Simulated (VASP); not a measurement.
Here is a VASP 6.6.1 calculation.

File INCAR:

```
SYSTEM = As3Se
  PREC = Accurate
  ENCUT = 500
  EDIFF = 1E-6
  ISMEAR = 0
  SIGMA = 0.1
  LREAL = .FALSE.
  LASPH = .TRUE.
  NELM = 120
  ALGO = Normal
  ISIF = 2
  LWAVE = .FALSE.
  LCHARG = .FALSE.
  GGA = PE
  NBANDS = 31
  GGA_COMPAT = .FALSE.
```

KPOINTS

```
regular mesh
0
G
  3 3 3
  0 0 0
```

Contents of POSCAR:

```
As3Se
1.0
    3.2140535476      1.8556346808      5.4088787461
   -3.2140535476      1.8556346808      5.4088787461
    0.0000000000     -3.7112693617      5.4088787461
As Se
6 2
Direct
    0.1775000000      0.3225000000      0.7500000000
    0.7500000000      0.1775000000      0.3225000000
    0.3225000000      0.7500000000      0.1775000000
    0.8225000000      0.6775000000      0.2500000000
    0.2500000000      0.8225000000      0.6775000000
    0.6775000000      0.2500000000      0.8225000000
    0.5000000000      0.5000000000      0.5000000000
    0.0000000000      0.0000000000      0.0000000000
```

Potentials or basis: VASP PAW PBE potentials, release 64 (As, Se).

Run with:

```sh
$ cat potpaw_PBE.64/As/POTCAR potpaw_PBE.64/Se/POTCAR > POTCAR
$ mpirun -np 1 vasp_std > vasp.out
```

(1) Predict the largest force.

(2) What does it give for the band gap on the k mesh?

(3) What does it give for the pressure?

## Answers

(1) 1.088 eV/Å.

(2) zero (bands 21 and 22 overlap by 0.51 eV).

(3) 17.0 GPa.

Caveat: the k points lie up to 0.40 Å⁻¹ apart, too coarse for converged energies and pressures of a metal; forces of over 1 eV/Å act on the atoms, so gaps and moduli don't describe the material at rest.

Cost: the PBE single point behind this (8 atoms in its input) took 45 s on one MPI rank of Intel Xeon 8481C. The host was shared with other jobs.
